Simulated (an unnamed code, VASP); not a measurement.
Cs: VASP beside the unnamed code

```
CELL_PARAMETERS angstrom
0.15793 4.02730 4.02730
4.02730 0.15793 4.02730
4.02730 4.02730 0.15793
ATOMIC_POSITIONS crystal
Cs 0.00000 0.00000 0.00000
```

Change from the starting cell: equal xy, yz and zx shear strains of +4 %, crystal datasets.

Alike in both runs: task electric field gradients; functional LDA; k mesh 8 × 8 × 8; occupations fermi-dirac, width 0.08 eV; no spin polarisation.

|  | VASP | unnamed code |
| --- | --- | --- |
| version | VASP 6.6.1 | unnamed code |
| potentials or method | VASP PAW LDA potentials, release 64 (Cs_sv), cutoff 520 eV | all-electron PAW with datasets made for the crystal, scalar-relativistic |

|  | VASP | unnamed code | unnamed code less VASP |
| --- | --- | --- | --- |
| pressure (GPa) | -0.4 | -0.4 | +0.01 |
| size of Vzz on the site where it differs most (V/Å²) | 1.8 | 1.7 | -0.10 |

LDA's correlation is that of Perdew and Zunger in VASP and of Perdew and Wang (1992) in the unnamed code. The unnamed code ran all-electron here, and VASP with PAW potentials.

Spin-orbit coupling is off throughout.

Cost of the runs:

|  | VASP | unnamed code |
| --- | --- | --- |
| wall time | not given | 4.5 s |
| run on | 1 core | 1 thread |
| processor | Intel Xeon Platinum 8259CL (Skylake/Cascade Lake) | not recorded |
| launch command | `mpirun -np 1 vasp_std > vasp.out` | `dft run input.yaml --threads 1 --pin off --max-ram 2048MiB --backend cpu --events-out ev --progress --plain --runs-dir out` |

Each run was timed once on a host shared with other jobs, which can slow it. A run may also have computed things that aren't shown. The unnamed code was a development build.
